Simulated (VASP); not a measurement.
# CaOsC2 (P6_3mc) in VASP: relaxation of cell and atoms with PBE

Aim: the relaxation of cell and atoms of CaOsC2 with PBE.

Everything below comes from runs of VASP 6.6.1. Logs are shortened: lines on timing, memory, paths and dates and some standing lists are left out, and cuts for length are marked.

## Step 1: The cell of the first run

It takes space group P6_3mc (No. 186, hexagonal). Conventional cell: a = 3.423 Å, b = 3.423 Å, c = 12.383 Å, α = 90.00°, β = 90.00°, γ = 120.00°. Ca (site symmetry 3m) has 4 C at 2.42 to 2.55 Å within 3.2 Å. Within 2.4 Å of Os (site symmetry 3m) lie 4 C at 1.80 to 2.03 Å. C (site symmetry 3m) has 1 Os at 1.80 Å and 3 Ca at 2.42 Å within 2.5 Å. C (site symmetry 3m) has 3 Os at 2.03 Å and 1 Ca at 2.55 Å within 2.7 Å.

## Step 2: Relaxation of cell and atoms, PBE

INCAR

```
  ALGO = Normal
  EDIFF = 1E-6
  EDIFFG = -0.01
  ENCUT = 600
  GGA = PE
  IBRION = 2
  ISIF = 3
  ISMEAR = 0
  LASPH = T
  LCHARG = F
  LREAL = F
  LWAVE = F
  NELM = 100
  NSW = 100
  PREC = Accurate
  SIGMA = 0.1
```

KPOINTS

```
k-points
0
Gamma
  12 12 4
```

POSCAR

```
CaOsC2
1.0
    3.4227170866      0.0000000000      0.0000000000
   -1.7113585433      2.9641599470      0.0000000000
    0.0000000000      0.0000000000     12.3829838351
Ca Os C
2 2 4
Direct
    0.3333333333      0.6666666667      0.3967722945
    0.6666666667      0.3333333333      0.8967722945
    0.0000000000      0.0000000000      0.1549298581
    0.0000000000      0.0000000000      0.6549298581
    0.0000000000      0.0000000000      0.0093229844
    0.3333333333      0.6666666667      0.1909657130
    0.0000000000      0.0000000000      0.5093229844
    0.6666666667      0.3333333333      0.6909657130
```

Potentials or basis: VASP PAW PBE potentials, release 64 (Ca_sv, Os, C).

On the command line:

```sh
$ cat potpaw_PBE.64/Ca_sv/POTCAR potpaw_PBE.64/Os/POTCAR potpaw_PBE.64/C/POTCAR > POTCAR
$ mpirun -np 1 vasp_std > vasp.out
```

OUTCAR:

```text
EDIFF = 1E-6
   EDIFFG = -0.01
   ENCUT = 600
   GGA = PE
   IBRION = 2
   ISIF = 3
   ISMEAR = 0
   LASPH = T
   LREAL = F
   NELM = 100
   NSW = 100
   PREC = Accurate

 ion  position               nearest neighbor table
   1  0.333  0.667  0.397-   7 2.42   7 2.42   7 2.42   6 2.55
   2  0.667  0.333  0.897-   5 2.42   5 2.42   5 2.42   8 2.55
   3  0.000  0.000  0.155-   5 1.80   6 2.03   6 2.03   6 2.03
   4  0.000  0.000  0.655-   7 1.80   8 2.03   8 2.03   8 2.03
   5  0.000  0.000  0.009-   3 1.80   2 2.42   2 2.42   2 2.42
   6  0.333  0.667  0.191-   3 2.03   3 2.03   3 2.03   1 2.55
   7  0.000  0.000  0.509-   4 1.80   1 2.42   1 2.42   1 2.42
   8  0.667  0.333  0.691-   4 2.03   4 2.03   4 2.03   2 2.55

  LATTYP: Found a hexagonal cell.
 ALAT       =     3.4227170866
 C/A-ratio  =     3.6178812101

  Lattice vectors:

 A1 = (   3.4227170866,   0.0000000000,   0.0000000000)
 A2 = (  -1.7113585433,   2.9641599470,   0.0000000000)
 A3 = (   0.0000000000,   0.0000000000,  12.3829838351)

Analysis of symmetry for initial positions (statically):
=====================================================================
 Subroutine PRICEL returns:
 Original cell was already a primitive cell.

 Routine SETGRP: Setting up the symmetry group for a
 hexagonal supercell.

 Subroutine GETGRP returns: Found 12 space group operations
 (whereof  6 operations were pure point group operations)
 out of a pool of 24 trial point group operations.

The static configuration has the point symmetry C_3v.
 The point group associated with its full space group is C_6v.

Analysis of symmetry for dynamics (positions and initial velocities):
=====================================================================
 Subroutine PRICEL returns:
 Original cell was already a primitive cell.

 Routine SETGRP: Setting up the symmetry group for a
 hexagonal supercell.

 Subroutine GETGRP returns: Found 12 space group operations
 (whereof  6 operations were pure point group operations)
 out of a pool of 24 trial point group operations.

The dynamic configuration has the point symmetry C_3v.
 The point group associated with its full space group is C_6v.

 Subroutine INISYM returns: Found 12 space group operations
 (whereof  6 operations are pure point group operations),
 and found     1 'primitive' translations

----------------------------------------------------------------------------------------

                                     Primitive cell

  volume of cell :     125.6313

  direct lattice vectors                    reciprocal lattice vectors
     3.422717087  0.000000000  0.000000000     0.292165544  0.168681856  0.000000000
    -1.711358543  2.964159947  0.000000000     0.000000000  0.337363711  0.000000000
     0.000000000  0.000000000 12.382983835     0.000000000  0.000000000  0.080755980

  length of vectors
     3.422717087  3.422717087 12.382983835     0.337363711  0.337363711  0.080755980

  position of ions in fractional coordinates (direct lattice)
     0.333333333  0.666666667  0.396772295
     0.666666667  0.333333333  0.896772295
     0.000000000  0.000000000  0.154929858
     0.000000000  0.000000000  0.654929858
     0.000000000  0.000000000  0.009322984
     0.333333333  0.666666667  0.190965713
     0.000000000  0.000000000  0.509322984
     0.666666667  0.333333333  0.690965713

  ion indices of the primitive-cell ions
   primitive index   ion index
                 1           1
                 2           2
                 3           3
                 4           4
                 5           5
                 6           6
                 7           7
                 8           8

----------------------------------------------------------------------------------------

 KPOINTS: k-points

Automatic generation of k-mesh.
 Grid dimensions read from file:
 generate k-points for:   12   12    4

 Generating k-lattice:

  Cartesian coordinates                     Fractional coordinates (reciprocal lattice)
     0.024347129  0.014056821  0.000000000     0.083333333  0.000000000  0.000000000
     0.000000000  0.028113643  0.000000000     0.000000000  0.083333333  0.000000000
     0.000000000  0.000000000  0.020188995     0.000000000  0.000000000  0.250000000

  Length of vectors
     0.028113643  0.028113643  0.020188995

  Shift w.r.t. Gamma in fractional coordinates (k-lattice)
     0.000000000  0.000000000  0.000000000

 Subroutine IBZKPT returns following result:
 ===========================================

 Found     57 irreducible k-points:

 Following reciprocal coordinates:
            Coordinates               Weight
  0.000000  0.000000  0.000000      1.000000
  0.083333 -0.000000  0.000000      6.000000
  0.166667 -0.000000  0.000000      6.000000
  0.250000 -0.000000  0.000000      6.000000
  0.333333 -0.000000  0.000000      6.000000
  0.416667  0.000000  0.000000      6.000000
[... 16 lines left out ...]
  0.250000 -0.000000  0.250000     12.000000
  0.333333 -0.000000  0.250000     12.000000
 [... further k-points ...]
   k-points           NKPTS =     57   k-points in BZ     NKDIM =     57   number of bands    NBANDS=     31
   number of dos      NEDOS =    301   number of ions     NIONS =      8
   total plane-waves  NPLWV =  78400
   dimension x,y,z NGX =    28 NGY =   28 NGZ =  100
   dimension x,y,z NGXF=    56 NGYF=   56 NGZF=  200
   ions per type =               2   2   4
   NGX,Y,Z   is equivalent  to a cutoff of  13.60, 13.60, 13.43 a.u.
   NGXF,Y,Z  is equivalent  to a cutoff of  27.20, 27.20, 26.85 a.u.
 SYSTEM =  unknown system
   PREC   = accura    normal or accurate (medium, high low for compatibility)
   ISTART =      0    job   : 0-new  1-cont  2-samecut
   ICHARG =      2    charge: 1-file 2-atom 10-const
   ISPIN  =      1    spin polarized calculation?
   LNONCOLLINEAR =      F non collinear calculations
   LSORBIT =      F    spin-orbit coupling
   LASPH  =      T    aspherical Exc in radial PAW
   ENCUT  =  600.0 eV  44.10 Ry    6.64 a.u.   6.84  6.84 24.73*2*pi/ulx,y,z
   NELM   =    100;   NELMIN=  2; NELMDL= -5     # of ELM steps
   EDIFF  = 0.1E-05   stopping-criterion for ELM
   LREAL  =      F    real-space projection
   EDIFFG = -.1E-01   stopping-criterion for IOM
   NSW    =    100    number of steps for IOM
   IBRION =      2    ionic relax: 0-MD 1-quasi-New 2-CG
   NFREE  =      1    steps in history (QN), initial steepest desc. (CG)
   ISIF   =      3    stress and relaxation
   ISYM   =      2    0-nonsym 1-usesym 2-fastsym
   POTIM  = 0.5000    time-step for ionic-motion
   TEBEG  =    0.0;   TEEND  =   0.0 temperature during run
   PSTRESS=    0.0 pullay stress
   NELECT =      52.0000    total number of electrons
   NUPDOWN=      -1.0000    fix difference up-down
   EMIN   =  10.00;   EMAX   =-10.00  energy-range for DOS
   EFERMI =   0.00;   METHOD = LEGACY
   ISMEAR =     0;   SIGMA  =   0.10  broadening in eV -4-tet -1-fermi 0-gaus
   EFERMI_NEDOS =   21; number of points for ismear=-14 and -15
   IALGO  =     38    algorithm
   IMIX   =      4    mixing-type and parameters
     AMIX     =   0.40;   BMIX     =  1.00
     AMIX_MAG =   1.60;   BMIX_MAG =  1.00
  volume/ion in A,a.u.               =      15.70       105.98
  Fermi-wavevector in a.u.,A,eV,Ry     =   1.220047  2.305555 20.252478  1.488515
  Thomas-Fermi vector in A             =   2.355278
   LORBIT       =      0    0 simple, 1 ext, 2 COOP (PROOUT), +10 PAW based schemes
   GGA     = PE    functional components
   LHFCALC =     F    Hartree Fock is set to
   AEXX    =    0.0000 exact exchange contribution
   IVDW    =     0    specifies the selected vdW correction
   LEPSILON=     F    determine dielectric tensor
   LRPA    =     F    only Hartree local field effects (RPA)
 conjugate gradient relaxation of ions
 non-spin polarized calculation
 Gauss-broadening in eV      SIGMA  =   0.10
  energy-cutoff  :      600.00
  volume of cell :      125.63
 maximum number of plane-waves:      4228
 NGX is ok and might be reduce to    28

--------------------------------------- Ionic step        1  -------------------------------------------

 number of electron      52.0000000 magnetization

 Free energy of the ion-electron system (eV)
  ---------------------------------------------------
  ext. energy  EPLUGINS =         0.00000000
  ---------------------------------------------------
  free energy    TOTEN  =       -57.45631141 eV

  energy without entropy =      -57.43473433  energy(sigma->0) =      -57.44552287

------------------------ aborting loop because EDIFF is reached ----------------------------------------

  FORCE on cell =-STRESS in cart. coord.  units (eV):
  Direction    XX          YY          ZZ          XY          YZ          ZX
  --------------------------------------------------------------------------------------
  -------------------------------------------------------------------------------------
  Total        0.4417021      0.4417021      1.3457850      0.0000000      0.0000000     -0.0000000
  in kB        5.6330309      5.6330309     17.1628075      0.0000000      0.0000000     -0.0000000
  external PRESSURE =       9.4762898 kB  Pullay stress =       0.0000000 kB
[... 321 lines left out ...]
  energy  without entropy=      -57.4453197962  energy(sigma->0) =      -57.45604911

--------------------------------------- Ionic step        9  -------------------------------------------

 number of electron      51.9999999 magnetization

 Free energy of the ion-electron system (eV)
  ---------------------------------------------------
  ext. energy  EPLUGINS =         0.00000000
  ---------------------------------------------------
  free energy    TOTEN  =       -57.46680313 eV

  energy without entropy =      -57.44532551  energy(sigma->0) =      -57.45606432

 E-fermi :   4.7789     XC(G=0): -10.4839

 val. band max:        4.7778873889   @ k =   0.5000  -0.0000   0.2500
 cond. band min:       4.8004125235   @ k =   0.3333   0.0833   0.0000
 fundamental gap:      0.0225251347
 Fermi energy:         4.7789459821

 k-point     1 :       0.0000    0.0000    0.0000
  band No.  band energies     occupation
      1     -35.7497      2.00000
      2     -35.7496      2.00000
      3     -16.8309      2.00000
      4     -16.8234      2.00000
      5     -16.6713      2.00000
      6     -16.6713      2.00000
[... 805 lines left out ...]
     30       6.0866      0.00000
     31       6.6033      0.00000

 [... further k-points ...]

------------------------ aborting loop because EDIFF is reached ----------------------------------------

  FORCE on cell =-STRESS in cart. coord.  units (eV):
  Direction    XX          YY          ZZ          XY          YZ          ZX
  --------------------------------------------------------------------------------------
  -------------------------------------------------------------------------------------
  Total        0.0170229      0.0170229     -0.0019985     -0.0000000      0.0000000     -0.0000000
  in kB        0.2164593      0.2164593     -0.0254126     -0.0000000      0.0000000     -0.0000000
  external PRESSURE =       0.1358354 kB  Pullay stress =       0.0000000 kB
[... 23 lines left out ...]
  FREE ENERGIE OF THE ION-ELECTRON SYSTEM (eV)
  ---------------------------------------------------
  free  energy   TOTEN  =       -57.4668031321 eV

  energy  without entropy=      -57.4453255099  energy(sigma->0) =      -57.45606432

 reached required accuracy - stopping structural energy minimisation
```

Wall time 12 min (1 thread of Intel Xeon 6975P-C (Granite Rapids), shared host); peak memory 0.46 GiB.

What came out:

| Item | Value |
| --- | --- |
| Free energy | -57.4668 eV |
| Relaxed volume | 15.75 Å³/atom |
| Relaxed cell | a = 3.422 Å, b = 3.422 Å, c = 12.424 Å, α = 90.00°, β = 90.00°, γ = 120.00° |
| Space group after relaxing (to 0.1 Å) | P6_3mc (No. 186) |
| Energy gained by relaxing | 1.3 meV/atom |
| Ionic steps | 9 |
| Pressure after relaxing | 0.0 GPa |
| Largest force after relaxing | 0.004 eV/Å |
| Band gap on the k mesh | zero (bands 26 and 27 overlap by 1.09 eV) |

Forces on the atoms (eV/Å):
```
Ca   0.000  0.000  0.004
Ca   0.000  0.000  0.004
Os   0.000  0.000 -0.002
Os   0.000  0.000 -0.002
C    0.000  0.000 -0.001
C    0.000  0.000 -0.001
C    0.000  0.000 -0.001
C    0.000  0.000 -0.001
```

Step by step:
```tsv
step	energy change (eV)	largest force (eV/Å)	pressure (GPa)	volume (Å³)
1	0.0000	0.3489	0.95	125.63
2	0.0145	0.7858	-2.13	127.33
3	-0.0052	0.2425	-0.13	126.20
4	-0.0095	0.0587	-0.37	126.45
5	-0.0095	0.0643	-0.40	126.46
6	-0.0105	0.0098	0.10	125.90
7	-0.0105	0.0148	0.03	125.99
8	-0.0105	0.0276	-0.06	126.02
9	-0.0105	0.0038	0.01	126.00
```

Final structure:
```
Ca Os C
1.0
     3.42212    0.00000    0.00000
    -1.71106    2.96364    0.00000
     0.00000    0.00000   12.42355
Ca Os C
2 2 4
Direct
  0.33333 0.66667 0.39717
  0.66667 0.33333 0.89717
  0.00000 0.00000 0.15409
  0.00000 0.00000 0.65409
  0.00000 0.00000 0.00830
  0.33333 0.66667 0.19243
  0.00000 0.00000 0.50830
  0.66667 0.33333 0.69243
```

Caveat: spin-orbit coupling is left out, which moves the levels of the heavy elements.

The gap in the log of VASP goes by the Fermi energy; the results here count the filled bands.